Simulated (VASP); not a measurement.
# TiO2 (I4_1/amd) in VASP: notebook, part 2 of 2

VASP 6.6.1. The steps go on from the part before.

## (3) Single point, PBE+U

Input file INCAR:

```
SYSTEM = TiO2
PREC = Accurate ; ENCUT = 520
EDIFF = 1E-6 ; ISMEAR = 0
SIGMA = 0.05 ; LREAL = .FALSE.
LASPH = .TRUE. ; NELM = 150
ALGO = Normal ; ISIF = 2
LWAVE = .FALSE. ; LCHARG = .FALSE.
LMAXMIX = 4 ; LDAU = .TRUE.
LDAUTYPE = 2 ; LDAUL = 2 -1
LDAUU = 4 0 ; LDAUJ = 0 0
LDAUPRINT = 1 ; GGA = PE
NBANDS = 33
```

Input file KPOINTS:

```
Automatic mesh
0
G
  8 8 8
  0 0 0
```

Input file POSCAR:

```
TiO2
1.0
   -1.8306501367      1.8306501367      5.3154757370
    1.8306501367     -1.8306501367      5.3154757370
    1.8306501367      1.8306501367     -5.3154757370
Ti O
2 4
Direct
    0.0000000000      0.0000000000      0.0000000000
    0.7500000000      0.2500000000      0.5000000000
    0.2205655066      0.2205655066      0.0000000000
    0.9705655066      0.4705655066      0.5000000000
    0.5294344934      0.0294344934      0.5000000000
    0.7794344934      0.7794344934      0.0000000000
```

Potentials or basis: VASP PAW PBE potentials, release 64 (Ti_sv, O).

Started as:

```sh
> cat potpaw_PBE.64/Ti_sv/POTCAR potpaw_PBE.64/O/POTCAR > POTCAR
> mpirun -np 1 vasp_std > vasp.out
```

OUTCAR:

```text
SYSTEM = TiO2
   PREC = Accurate
   ENCUT = 520
   EDIFF = 1E-6
   ISMEAR = 0
   LREAL = .FALSE.
   LASPH = .TRUE.
   NELM = 150
   ISIF = 2
   GGA = PE

 ion  position               nearest neighbor table
   1  0.000  0.000  0.000-   5 1.86   4 1.86   5 1.86   4 1.86   3 2.34   6 2.34
   2  0.750  0.250  0.500-   6 1.86   3 1.86   6 1.86   3 1.86   4 2.34   5 2.34
   3  0.221  0.221  0.000-   2 1.86   2 1.86   1 2.34
   4  0.971  0.471  0.500-   1 1.86   1 1.86   2 2.34
   5  0.529  0.029  0.500-   1 1.86   1 1.86   2 2.34
   6  0.779  0.779  0.000-   2 1.86   2 1.86   1 2.34

  LATTYP: Found a body centered tetragonal cell.
 ALAT       =     3.6613002734
 C/A-ratio  =     2.9036000000

  Lattice vectors:

 A1 = (  -1.8306501367,   1.8306501367,   5.3154757370)
 A2 = (   1.8306501367,  -1.8306501367,   5.3154757370)
 A3 = (   1.8306501367,   1.8306501367,  -5.3154757370)

Analysis of symmetry for initial positions (statically):
=====================================================================
 Subroutine PRICEL returns:
 Original cell was already a primitive cell.

 Routine SETGRP: Setting up the symmetry group for a
 body centered tetragonal supercell.

 Subroutine GETGRP returns: Found 16 space group operations
 (whereof  8 operations were pure point group operations)
 out of a pool of 16 trial point group operations.

The static configuration has the point symmetry D_2d.
 The point group associated with its full space group is D_4h.

Analysis of symmetry for dynamics (positions and initial velocities):
=====================================================================
 Subroutine PRICEL returns:
 Original cell was already a primitive cell.

[... 219 lines left out ...]
  o =  0.1414  v =  0.0000  0.0000  0.0000  0.0000  0.0000  1.0000  0.0000  0.0000  0.0000  0.0000      0.0000  0.0000  0.0000  0.0000  0.0000  0.0000  0.0000  0.0000  0.0000  0.0000
  o =  0.1738  v =  0.0000 -0.0000  1.0000  0.0000  0.0000  0.0000  0.0000  0.0000  0.0000  0.0000      0.0000  0.0000  0.0000  0.0000  0.0000  0.0000  0.0000  0.0000  0.0000  0.0000
  o =  0.1738  v =  0.0000  0.0000  0.0000  0.0000  0.0000  0.0000 -0.0000  1.0000  0.0000  0.0000      0.0000  0.0000  0.0000  0.0000  0.0000  0.0000  0.0000  0.0000  0.0000  0.0000
  o =  0.3052  v =  0.0000  0.0000  0.0000  0.0000  0.0000  0.0000  0.0000  0.0000  0.0000 -1.0000      0.0000  0.0000  0.0000  0.0000  0.0000  0.0000  0.0000  0.0000  0.0000  0.0000
  o =  0.3052  v =  0.0000  0.0000  0.0000  0.0000 -1.0000  0.0000  0.0000  0.0000  0.0000  0.0000      0.0000  0.0000  0.0000  0.0000  0.0000  0.0000  0.0000  0.0000  0.0000  0.0000

 number of electron      47.9999996 magnetization

 Free energy of the ion-electron system (eV)
  ---------------------------------------------------
  ext. energy  EPLUGINS =         0.00000000
  ---------------------------------------------------
  free energy    TOTEN  =       -46.89985377 eV

  energy without entropy =      -46.89985377  energy(sigma->0) =      -46.89985377

 E-fermi :   4.1063     XC(G=0): -10.5443

 val. band max:        3.8105082058   @ k =   0.5000   0.5000  -0.0000
 cond. band min:       6.0841891104   @ k =   0.0000   0.0000   0.0000
 fundamental gap:      2.2736809046
 Fermi energy:         4.1063465594

 k-point     1 :       0.0000    0.0000    0.0000
  band No.  band energies     occupation
      1     -54.1403      2.00000
      2     -54.1159      2.00000
      3     -30.5205      2.00000
      4     -30.3333      2.00000
      5     -30.2917      2.00000
      6     -30.2917      2.00000
[... 853 lines left out ...]
     32       8.6217      0.00000
     33      11.1398      0.00000

 [... further k-points ...]

------------------------ aborting loop because EDIFF is reached ----------------------------------------

  FORCE on cell =-STRESS in cart. coord.  units (eV):
  Direction    XX          YY          ZZ          XY          YZ          ZX
  --------------------------------------------------------------------------------------
  -------------------------------------------------------------------------------------
  Total       11.6494242     11.6494242     -6.8694996      0.0000000      0.0000000      0.0000000
  in kB      261.9402301    261.9402301   -154.4624250      0.0000000      0.0000000      0.0000000
  external PRESSURE =     123.1393451 kB  Pullay stress =       0.0000000 kB

 VOLUME and BASIS-vectors are now :
 -----------------------------------------------------------------------------
  energy-cutoff  :      520.00
  volume of cell :       71.25
      direct lattice vectors                 reciprocal lattice vectors
    -1.830650137  1.830650137  5.315475737     0.000000000  0.273127011  0.094064958
     1.830650137 -1.830650137  5.315475737     0.273127011  0.000000000  0.094064958
     1.830650137  1.830650137 -5.315475737     0.273127011  0.273127011  0.000000000

 POSITION                                       TOTAL-FORCE (eV/Angst)
 -----------------------------------------------------------------------------------
      0.00000      0.00000      0.00000         0.000000      0.000000      0.000000
      0.00000      1.83065      2.65774         0.000000      0.000000      0.000000
      0.00000      0.00000      2.34482        -0.000000     -0.000000     -2.103299
      0.00000      1.83065      5.00256         0.000000      0.000000     -2.103299
      0.00000      1.83065      0.31292        -0.000000     -0.000000      2.103299
      0.00000      0.00000      8.28613         0.000000      0.000000      2.103299
 -----------------------------------------------------------------------------------
    total drift:                                0.000000     -0.000000     -0.000000

  FREE ENERGIE OF THE ION-ELECTRON SYSTEM (eV)
  ---------------------------------------------------
  free  energy   TOTEN  =       -46.8998537680 eV

  energy  without entropy=      -46.8998537680  energy(sigma->0) =      -46.89985377
```

OSZICAR:

```text
N       E                     dE             d eps       ncg     rms          rms(c)
DAV:   1     0.667901680327E+03    0.66790E+03   -0.24156E+04  3894   0.167E+03
DAV:   2     0.309468698348E+02   -0.63695E+03   -0.59427E+03  4360   0.504E+02
DAV:   3    -0.614346088221E+02   -0.92381E+02   -0.91081E+02  5592   0.188E+02
DAV:   4    -0.661697688437E+02   -0.47352E+01   -0.47176E+01  5699   0.409E+01
DAV:   5    -0.663419034763E+02   -0.17213E+00   -0.17211E+00  5268   0.629E+00    0.336E+01
DAV:   6    -0.466073514255E+02    0.19735E+02   -0.82608E+01  5353   0.909E+01    0.101E+01
DAV:   7    -0.469964135834E+02   -0.38906E+00   -0.11706E+01  4894   0.252E+01    0.832E+00
DAV:   8    -0.468802018454E+02    0.11621E+00   -0.13901E+00  5533   0.116E+01    0.274E+00
DAV:   9    -0.469074271306E+02   -0.27225E-01   -0.29938E-01  4940   0.388E+00    0.117E+00
DAV:  10    -0.469096539330E+02   -0.22268E-02   -0.92063E-02  4765   0.184E+00    0.973E-01
DAV:  11    -0.469018480277E+02    0.78059E-02   -0.48274E-02  5240   0.254E+00    0.370E-01
DAV:  12    -0.468999688162E+02    0.18792E-02   -0.45650E-03  5040   0.747E-01    0.973E-02
DAV:  13    -0.468998867489E+02    0.82067E-04   -0.12703E-03  5404   0.346E-01    0.608E-02
DAV:  14    -0.468998541507E+02    0.32598E-04   -0.16851E-04  4903   0.131E-01    0.146E-02
DAV:  15    -0.468998535278E+02    0.62295E-06   -0.22161E-05  4534   0.293E-02    0.521E-03
DAV:  16    -0.468998537680E+02   -0.24020E-06   -0.14803E-06  2943   0.924E-03
   1 F= -.46899854E+02 E0= -.46899854E+02  d E =-.143006E-18
```

It took 11 min on 1 thread of AMD EPYC 7R13, shared host; peak memory 0.38 GiB.

What came out:

```
Free energy            : -46.8999 eV
Pressure               : 12.3 GPa
Largest force          : 2.103 eV/Å
Band gap on the k mesh : 2.27 eV (least direct gap 2.89 eV)
```

Forces in eV/Å, atoms in the order of the input:
```
Ti   0.000  0.000  0.000
Ti   0.000  0.000  0.000
O    0.000  0.000 -2.103
O    0.000  0.000 -2.103
O    0.000  0.000  2.103
O    0.000  0.000  2.103
```

Eigenvalues of the final occupation matrices:
```tsv
site	spin	trace	eigenvalues
site 1 d	1	0.84	0.11 0.11 0.14 0.17 0.31
site 1 d	2	0.84	0.11 0.11 0.14 0.17 0.31
site 2 d	1	0.84	0.11 0.11 0.14 0.17 0.31
site 2 d	2	0.84	0.11 0.11 0.14 0.17 0.31
```

Caveat: the stress differs along the axes, from -15 to 26 GPa; forces of over 1 eV/Å act on the atoms, so gaps and moduli don't describe the material at rest. A k mesh can miss the band edges.
